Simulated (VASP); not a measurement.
# Nd (Fm-3m) in VASP: single point with PBEsol

Aim: the single point of Nd with PBEsol.

Everything below comes from runs of VASP 6.6.1. Logs are shortened: lines on timing, memory, paths and dates and some standing lists are left out, and cuts for length are marked.

### 1 The cell of the first run

It takes space group Fm-3m (No. 225, cubic). Conventional cell: a = 4.828 Å, b = 4.828 Å, c = 4.828 Å, α = 90.00°, β = 90.00°, γ = 90.00°. Nd (site symmetry m-3m) has 12 Nd at 3.41 Å within 4.5 Å.

This isn't the form of Nd at room conditions, which is double hcp.

### 2 Single point, PBEsol, collinear spin, ferromagnetic start

The input, INCAR:

```
ALGO     = Normal         # electronic algorithm
EDIFF    = 1E-6           # SCF threshold, eV
ENCUT    = 600            # plane-wave cutoff, eV
GGA      = PS             # functional
GGA_COMPAT= False        
ISIF     = 2              # what is computed and relaxed
ISMEAR   = -1             # smearing method
ISPIN    = 2              # spin polarisation
LASPH    = True           # aspherical terms in the spheres
LCHARG   = False          # write CHGCAR
LMAXMIX  = 6              # l up to which the mixer works
LORBIT   = 11             # projections on sites
LREAL    = False          # projectors in reciprocal space
LWAVE    = False          # write WAVECAR
MAGMOM   = 3              # initial moments
NBANDS   = 17             # bands
NELM     = 200            # most SCF steps
PREC     = Accurate       # precision mode
SIGMA    = 0.1            # smearing width, eV
```

The input, KPOINTS:

```
k-points
0
Gamma
  8 8 8
```

The input, POSCAR:

```
Nd
1.0
    0.0000000000      2.4139924515      2.4139924515
    2.4139924515      0.0000000000      2.4139924515
    2.4139924515      2.4139924515      0.0000000000
Nd
1
Direct
    0.0000000000      0.0000000000      0.0000000000
```

Potentials or basis: VASP PAW PBE potentials, release 64 (Nd).

On the command line:

```
$ cat potpaw_PBE.64/Nd/POTCAR > POTCAR
$ mpirun -np 1 vasp_std > vasp.out
```

OUTCAR:

```text
EDIFF = 1E-6
   ENCUT = 600
   GGA = PS
   ISIF = 2
   ISMEAR = -1
   ISPIN = 2
   LASPH = True
   LORBIT = 11
   LREAL = False
   NELM = 200
   PREC = Accurate

 ion  position               nearest neighbor table
   1  0.000  0.000  0.000-

  LATTYP: Found a face centered cubic cell.
 ALAT       =     4.8279849030

  Lattice vectors:

 A1 = (   0.0000000000,   2.4139924515,   2.4139924515)
 A2 = (   2.4139924515,   0.0000000000,   2.4139924515)
 A3 = (   2.4139924515,   2.4139924515,   0.0000000000)

Analysis of symmetry for initial positions (statically):
=====================================================================
 Subroutine PRICEL returns:
 Original cell was already a primitive cell.

 Routine SETGRP: Setting up the symmetry group for a
 face centered cubic supercell.

 Subroutine GETGRP returns: Found 48 space group operations
 (whereof 48 operations were pure point group operations)
 out of a pool of 48 trial point group operations.

The static configuration has the point symmetry O_h .

Analysis of symmetry for dynamics (positions and initial velocities):
=====================================================================
 Subroutine PRICEL returns:
 Original cell was already a primitive cell.

 Routine SETGRP: Setting up the symmetry group for a
 face centered cubic supercell.

 Subroutine GETGRP returns: Found 48 space group operations
 (whereof 48 operations were pure point group operations)
 out of a pool of 48 trial point group operations.

The dynamic configuration has the point symmetry O_h .

Analysis of structural, dynamic, and magnetic symmetry:
=====================================================================
 Subroutine PRICEL returns:
 Original cell was already a primitive cell.

 Routine SETGRP: Setting up the symmetry group for a
 face centered cubic supercell.

 Subroutine GETGRP returns: Found 48 space group operations
 (whereof 48 operations were pure point group operations)
 out of a pool of 48 trial point group operations.

The overall configuration has the point symmetry O_h .

 Subroutine INISYM returns: Found 48 space group operations
 (whereof 48 operations are pure point group operations),
 and found     1 'primitive' translations

----------------------------------------------------------------------------------------

                                     Primitive cell

  volume of cell :      28.1344

  direct lattice vectors                    reciprocal lattice vectors
     0.000000000  2.413992451  2.413992451    -0.207125751  0.207125751  0.207125751
     2.413992451  0.000000000  2.413992451     0.207125751 -0.207125751  0.207125751
     2.413992451  2.413992451  0.000000000     0.207125751  0.207125751 -0.207125751

  length of vectors
     3.413900864  3.413900864  3.413900864     0.358752325  0.358752325  0.358752325

  position of ions in fractional coordinates (direct lattice)
     0.000000000  0.000000000  0.000000000

  ion indices of the primitive-cell ions
   primitive index   ion index
                 1           1

----------------------------------------------------------------------------------------

 KPOINTS: k-points

Automatic generation of k-mesh.
 Grid dimensions read from file:
 generate k-points for:    8    8    8

 Generating k-lattice:

  Cartesian coordinates                     Fractional coordinates (reciprocal lattice)
    -0.025890719  0.025890719  0.025890719     0.125000000  0.000000000  0.000000000
     0.025890719 -0.025890719  0.025890719     0.000000000  0.125000000  0.000000000
     0.025890719  0.025890719 -0.025890719     0.000000000  0.000000000  0.125000000

  Length of vectors
     0.044844041  0.044844041  0.044844041

  Shift w.r.t. Gamma in fractional coordinates (k-lattice)
     0.000000000  0.000000000  0.000000000

 Subroutine IBZKPT returns following result:
 ===========================================

 Found     29 irreducible k-points:

 Following reciprocal coordinates:
            Coordinates               Weight
  0.000000  0.000000  0.000000      1.000000
  0.125000  0.000000  0.000000      8.000000
  0.250000  0.000000  0.000000      8.000000
  0.375000  0.000000  0.000000      8.000000
  0.500000  0.000000  0.000000      4.000000
  0.125000  0.125000  0.000000      6.000000
[... 16 lines left out ...]
  0.500000  0.250000  0.125000     48.000000
 -0.375000  0.250000  0.125000     24.000000
 [... further k-points ...]
   k-points           NKPTS =     29   k-points in BZ     NKDIM =     29   number of bands    NBANDS=     17
   number of dos      NEDOS =    301   number of ions     NIONS =      1
   total plane-waves  NPLWV =  21952
   dimension x,y,z NGX =    28 NGY =   28 NGZ =   28
   dimension x,y,z NGXF=    56 NGYF=   56 NGZF=   56
   ions per type =               1
   NGX,Y,Z   is equivalent  to a cutoff of  13.64, 13.64, 13.64 a.u.
   NGXF,Y,Z  is equivalent  to a cutoff of  27.27, 27.27, 27.27 a.u.
 SYSTEM =  unknown system
   PREC   = accura    normal or accurate (medium, high low for compatibility)
   ISTART =      0    job   : 0-new  1-cont  2-samecut
   ICHARG =      2    charge: 1-file 2-atom 10-const
   ISPIN  =      2    spin polarized calculation?
   LNONCOLLINEAR =      F non collinear calculations
   LSORBIT =      F    spin-orbit coupling
   LASPH  =      T    aspherical Exc in radial PAW
   ENCUT  =  600.0 eV  44.10 Ry    6.64 a.u.   6.82  6.82  6.82*2*pi/ulx,y,z
   NELM   =    200;   NELMIN=  2; NELMDL= -5     # of ELM steps
   EDIFF  = 0.1E-05   stopping-criterion for ELM
   LREAL  =      F    real-space projection
   EDIFFG = 0.1E-04   stopping-criterion for IOM
   NSW    =      0    number of steps for IOM
   IBRION =     -1    ionic relax: 0-MD 1-quasi-New 2-CG
   NFREE  =      0    steps in history (QN), initial steepest desc. (CG)
   ISIF   =      2    stress and relaxation
   ISYM   =      2    0-nonsym 1-usesym 2-fastsym
   POTIM  = 0.5000    time-step for ionic-motion
   TEBEG  =    0.0;   TEEND  =   0.0 temperature during run
   PSTRESS=    0.0 pullay stress
   NELECT =      14.0000    total number of electrons
   NUPDOWN=      -1.0000    fix difference up-down
   EMIN   =  10.00;   EMAX   =-10.00  energy-range for DOS
   EFERMI =   0.00;   METHOD = LEGACY
   ISMEAR =    -1;   SIGMA  =   0.10  broadening in eV -4-tet -1-fermi 0-gaus
   EFERMI_NEDOS =   21; number of points for ismear=-14 and -15
   IALGO  =     38    algorithm
   IMIX   =      4    mixing-type and parameters
     AMIX     =   0.40;   BMIX     =  1.00
     AMIX_MAG =   1.60;   BMIX_MAG =  1.00
  volume/ion in A,a.u.               =      28.13       189.86
  Fermi-wavevector in a.u.,A,eV,Ry     =   1.297294  2.451529 22.898206  1.682971
  Thomas-Fermi vector in A             =   2.428695
   LORBIT       =     11    0 simple, 1 ext, 2 COOP (PROOUT), +10 PAW based schemes
   GGA     = PS    functional components
   LHFCALC =     F    Hartree Fock is set to
   AEXX    =    0.0000 exact exchange contribution
   IVDW    =     0    specifies the selected vdW correction
   LEPSILON=     F    determine dielectric tensor
   LRPA    =     F    only Hartree local field effects (RPA)
 spin polarized calculation
  energy-cutoff  :      600.00
  volume of cell :       28.13
 maximum number of plane-waves:       960
   NGX = 13   NGY = 13   NGZ = 13

 number of electron      14.0000002 magnetization       3.8060076

 Free energy of the ion-electron system (eV)
  ---------------------------------------------------
  ext. energy  EPLUGINS =         0.00000000
  ---------------------------------------------------
  free energy    TOTEN  =        -6.89130034 eV

  energy without entropy =       -6.67062611  energy(sigma->0) =       -6.78096322

 E-fermi :   5.8022     XC(G=0): -10.9581

 val. band max:        5.7975900196   @ k =  -0.3750   0.1250   0.0000
 cond. band min:       5.8032899580   @ k =   0.5000   0.1250   0.0000
 fundamental gap:      0.0056999384
 Fermi energy:         5.8022294583

 spin component 1

 k-point     1 :       0.0000    0.0000    0.0000
  band No.  band energies     occupation
      1     -31.5051      1.00000
      2     -11.6412      1.00000
      3     -11.6412      1.00000
      4     -11.6412      1.00000
      5       1.9306      1.00000
      6       5.5522      0.92417
[... 9 lines left out ...]
     16      10.6929      0.00000
     17      10.6929      0.00000

 k-point     2 :       0.1250    0.0000    0.0000
  band No.  band energies     occupation
      1     -31.4626      1.00000
      2     -11.9821      1.00000
      3     -11.6799      1.00000
      4     -11.6799      1.00000
      5       2.5065      1.00000
      6       5.4600      0.96840
[... 9 lines left out ...]
     16      10.4643      0.00000
     17      10.4643      0.00000
[... 421 lines left out ...]
 k-point    24 :      -0.3750    0.2500    0.1250
  band No.  band energies     occupation
      1     -31.1550      1.00000
      2     -13.4034      1.00000
      3     -12.4662      1.00000
      4     -12.0756      1.00000
      5       4.7982      0.99996
      6       5.0514      0.99945
[... 9 lines left out ...]
     16      12.5890      0.00000
     17      15.0854      0.00000

 [... further k-points ...]

 spin component 2

 k-point     1 :       0.0000    0.0000    0.0000
  band No.  band energies     occupation
      1     -29.9297      1.00000
      2     -10.3428      1.00000
      3     -10.3428      1.00000
      4     -10.3428      1.00000
      5       2.7300      1.00000
      6       7.1966      0.00000
[... 9 lines left out ...]
     16      11.5211      0.00000
     17      11.5211      0.00000

 k-point     2 :       0.1250    0.0000    0.0000
  band No.  band energies     occupation
      1     -29.8836      1.00000
      2     -10.7089      1.00000
      3     -10.3834      1.00000
      4     -10.3834      1.00000
      5       3.3211      1.00000
      6       6.9384      0.00001
[... 9 lines left out ...]
     16      11.3243      0.00000
     17      11.3243      0.00000
[... 421 lines left out ...]
 k-point    24 :      -0.3750    0.2500    0.1250
  band No.  band energies     occupation
      1     -29.5485      1.00000
      2     -12.2181      1.00000
      3     -11.2191      1.00000
      4     -10.8025      1.00000
      5       5.7530      0.62073
      6       6.0426      0.08286
[... 9 lines left out ...]
     16      13.5828      0.00000
     17      15.9809      0.00000

 [... further k-points ...]

------------------------ aborting loop because EDIFF is reached ----------------------------------------

  FORCE on cell =-STRESS in cart. coord.  units (eV):
  Direction    XX          YY          ZZ          XY          YZ          ZX
  --------------------------------------------------------------------------------------
  -------------------------------------------------------------------------------------
  Total       -0.0365553     -0.0365553     -0.0365553      0.0000000      0.0000000      0.0000000
  in kB       -2.0817253     -2.0817253     -2.0817253      0.0000000      0.0000000      0.0000000
  external PRESSURE =      -2.0817253 kB  Pullay stress =       0.0000000 kB

 VOLUME and BASIS-vectors are now :
 -----------------------------------------------------------------------------
  energy-cutoff  :      600.00
  volume of cell :       28.13
      direct lattice vectors                 reciprocal lattice vectors
     0.000000000  2.413992451  2.413992451    -0.207125751  0.207125751  0.207125751
     2.413992451  0.000000000  2.413992451     0.207125751 -0.207125751  0.207125751
     2.413992451  2.413992451  0.000000000     0.207125751  0.207125751 -0.207125751

 POSITION                                       TOTAL-FORCE (eV/Angst)
 -----------------------------------------------------------------------------------
      0.00000      0.00000      0.00000        -0.000000     -0.000000     -0.000000
 -----------------------------------------------------------------------------------
    total drift:                               -0.000000     -0.000000     -0.000000

  FREE ENERGIE OF THE ION-ELECTRON SYSTEM (eV)
  ---------------------------------------------------
  free  energy   TOTEN  =        -6.8913003406 eV

  energy  without entropy=       -6.6706261065  energy(sigma->0) =       -6.78096322

 total charge

# of ion       s       p       d       f       tot
--------------------------------------------------
    1        2.023   5.290   0.703   3.229  11.245

 magnetization (x)

# of ion       s       p       d       f       tot
--------------------------------------------------
    1       -0.000  -0.088   0.163   3.158   3.232
```

It took 49 s on 1 thread of Intel Xeon 8481C, shared host; peak memory 0.2 GiB.

What came out:

* Free energy: -6.8913 eV
* Pressure: -0.2 GPa
* Net moment: 3.81 μB per cell
* Site moments: Nd +3.23 μB
* Valence electrons inside the program's atomic spheres: Nd 11.24

Levels at points of the mesh, in eV from the Fermi level:
Spin up:
| k point | band 7 | band 8 | band 9 | band 10 | band 11 | band 12 |
| --- | --- | --- | --- | --- | --- | --- |
| (0.00, 0.00, 0.00) | -0.01 | -0.01 | -0.01 | 0.12 | 0.12 | 0.12 |
| (0.50, 0.00, 0.00) | -0.30 | -0.30 | 0.14 | 0.35 | 0.35 | 0.36 |
| (0.50, 0.50, 0.00) | -0.29 | -0.23 | -0.23 | 0.16 | 0.30 | 0.30 |
Spin down:
| k point | band 1 | band 2 | band 3 | band 4 | band 5 | band 6 | band 7 | band 8 | band 9 | band 10 |
| --- | --- | --- | --- | --- | --- | --- | --- | --- | --- | --- |
| (0.00, 0.00, 0.00) | -35.73 | -16.15 | -16.15 | -16.15 | -3.07 | 1.39 | 1.89 | 1.89 | 1.89 | 2.64 |
| (0.50, 0.00, 0.00) | -35.40 | -18.30 | -16.41 | -16.41 | -1.36 | 1.42 | 2.12 | 2.20 | 2.20 | 2.29 |
| (0.50, 0.50, 0.00) | -35.30 | -18.13 | -16.91 | -16.91 | -1.95 | -1.02 | 2.08 | 2.25 | 2.25 | 2.33 |

Caveat: the magnetic or orbital state may not be the lowest; the PAW data sets were made with another functional, which shifts forces and pressure a little; spin-orbit coupling is left out, which moves the levels of the heavy elements; semilocal functionals describe open f shells poorly, which spoils levels, moments and volumes. The state reached can hang on the start; a lower one may exist.
